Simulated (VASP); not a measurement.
Input of a VASP 6.6.1 run:

POSCAR

```
Hf7MgO15
1.0
   -3.6047748000      3.6047748000      5.2647067900
    3.6047748000     -3.6047748000      5.2647067900
    3.6047748000      3.6047748000     -5.2647067900
Hf Mg O
7 1 15
Direct
    0.0427859900      0.0109837600      0.5199326200
   -0.0022091800      0.4852800700     -0.0307483600
    0.5120512900     -0.0296511200     -0.0393316700
   -0.0103542900      0.0267412900     -0.0113187000
    0.0362096500      0.5579028300      0.5429718300
    0.5021013700      0.0364913700      0.5102757100
    0.5080657600      0.5190666300      0.0125811900
    0.5319888900      0.5065217400      0.5362533000
    0.1404268000      0.4011667100      0.7542104500
    0.1769369500      0.8072839700      0.2961802800
    0.6303597600      0.8972788600      0.7331340400
    0.3951517300      0.1490246000      0.7712596400
    0.4765109100      0.4511412900      0.2219140600
    0.8626374700      0.0688841300      0.2306655000
    0.8919864600      0.6461435200      0.7593094800
    0.0147095400      0.3698843800      0.1898187700
    0.1698614600      0.9138322800      0.8024641200
    0.6622395100      0.4026921300      0.7978858500
    0.5161376600      0.8576117400      0.1884362500
    0.3148452800      0.1661229400      0.3136691700
    0.3753451600      0.6292060000      0.7092937100
    0.8826179000      0.1188284900      0.7094812800
    0.8490142000      0.6863886000      0.3257291300
```

INCAR.step1

```
PREC     = Accurate       # precision mode
ENCUT    = 580            # plane-wave cutoff, eV
ISMEAR   = -1             # smearing method
SIGMA    = 0.01           # smearing width, eV
LREAL    = F              # projectors in reciprocal space
LASPH    = T              # aspherical terms in the spheres
NELM     = 120            # most SCF steps
NBANDS   = 98             # bands
GGA      = PE             # functional
ALGO     = Normal         # electronic algorithm
EDIFF    = 1E-5           # SCF threshold, eV
LWAVE    = T              # write WAVECAR
LCHARG   = F              # write CHGCAR
GGA_COMPAT= F
```

File INCAR.step2:

```
PREC     = Accurate       # precision mode
ENCUT    = 580            # plane-wave cutoff, eV
EDIFF    = 1E-6           # SCF threshold, eV
ISMEAR   = -1             # smearing method
SIGMA    = 0.01           # smearing width, eV
LREAL    = F              # projectors in reciprocal space
LASPH    = T              # aspherical terms in the spheres
NELM     = 120            # most SCF steps
ALGO     = Normal         # electronic algorithm
ISIF     = 2              # what is computed and relaxed
LWAVE    = F              # write WAVECAR
LCHARG   = F              # write CHGCAR
METAGGA  = R2SCAN         # meta-GGA
LMIXTAU  = T            
NBANDS   = 98             # bands
ISTART   = 1            
GGA_COMPAT= F
```

Contents of KPOINTS:

```
Automatic mesh
0
Gamma
  1 1 1
  0.25 0.25 0.25
```

Potentials or basis: VASP PAW PBE potentials, release 64 (Hf_pv, Mg, O).

Command:

```sh
$ cat potpaw_PBE.64/Hf_pv/POTCAR potpaw_PBE.64/Mg/POTCAR potpaw_PBE.64/O/POTCAR > POTCAR
$ cp INCAR.step1 INCAR
$ mpirun -np 1 vasp_std > vasp.out
$ cp INCAR.step2 INCAR
$ mpirun -np 1 vasp_std > vasp.out
```

(1) What does it give for the pressure?

(2) What does it give for the largest force?

Results:

(1) -8.9 GPa.

(2) 0.428 eV/Å.

Caveat: the k points lie up to 1.06 Å⁻¹ apart, too coarse for converged energies, forces and pressures; the PAW data sets were made with another functional, which shifts forces and pressure a little.

Timing: the r2SCAN single point behind this (23 atoms in its input) needed 9.4 min of wall time on one MPI rank of Intel Xeon (Emerald Rapids). The host was shared, so the time is rough.
